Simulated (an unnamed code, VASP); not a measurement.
**One calculation of Mg8HO8, two programs**

```
CELL_PARAMETERS angstrom
0.00000 4.27030 4.27030
4.27030 0.00000 4.27030
4.27030 4.27030 0.00000
ATOMIC_POSITIONS crystal
Mg 0.00098 0.00189 0.99500
Mg 0.00096 0.00187 0.50176
Mg 0.99830 0.50052 0.00042
Mg 0.00098 0.49513 0.50177
Mg 0.49966 0.99912 0.00044
Mg 0.49410 0.00192 0.50182
Mg 0.49967 0.50055 0.00044
Mg 0.49966 0.50054 0.49902
O 0.24895 0.24982 0.25118
O 0.24895 0.24982 0.74971
O 0.26641 0.74449 0.24439
O 0.24895 0.75129 0.74972
O 0.74361 0.26735 0.24436
O 0.75040 0.24982 0.74972
O 0.74360 0.74445 0.24435
O 0.74361 0.74446 0.76724
H 0.87407 0.87525 0.37511
```

Alike in both runs: functional PBE; dispersion D3(BJ); k mesh 3 × 3 × 3; occupations gaussian, width 0.05 eV; collinear spin.

The unnamed code relaxed the structure, and its values are those at the end. VASP's run is a single point on that final structure, the one shown.

```csv
,VASP,unnamed code
version,VASP 6.6.1,unnamed code
potentials or method,"VASP PAW PBE potentials, release 64 (Mg, O, H)","scalar-relativistic, plane waves, PAW"
plane-wave cutoff (eV),520,420
valence electrons in the cell,65,129
```

|  | VASP | unnamed code | unnamed code less VASP |
| --- | --- | --- | --- |
| rms of the force components (eV/Å) | 0.011 | 0.009 | -0.0019 |
| net moment per atom (μB) | 0.05 | 0.05 | 0.000 |
| size of the moment on the site where the two differ most (μB) | 0.26 | 0.39 | +0.128 |

Site moments also hang on the region over which each program counts them. VASP's potentials hold 65 valence electrons a cell and the unnamed code's 129, so a difference there can come from the potentials and not from the codes.

The k mesh is coarse, so the values compare programs but aren't converged.

Run times:

|  | unnamed code | VASP |
| --- | --- | --- |
| wall time | 38 s | not given |
| run on | 4 threads | 1 core |
| processor | Arm Neoverse V1 | Intel Xeon 6975P-C (Granite Rapids) |
| launch command | `dft run input.yaml --threads 4 --pin off --max-ram 10240MiB --backend cpu --events-out ev --progress --plain --runs-dir out` | `mpirun -np 1 vasp_std > vasp.out` |

Each run was timed once on a shared host, so it is rough. The unnamed code's time covers its whole relaxation, of 4 steps. The unnamed code was a development build.
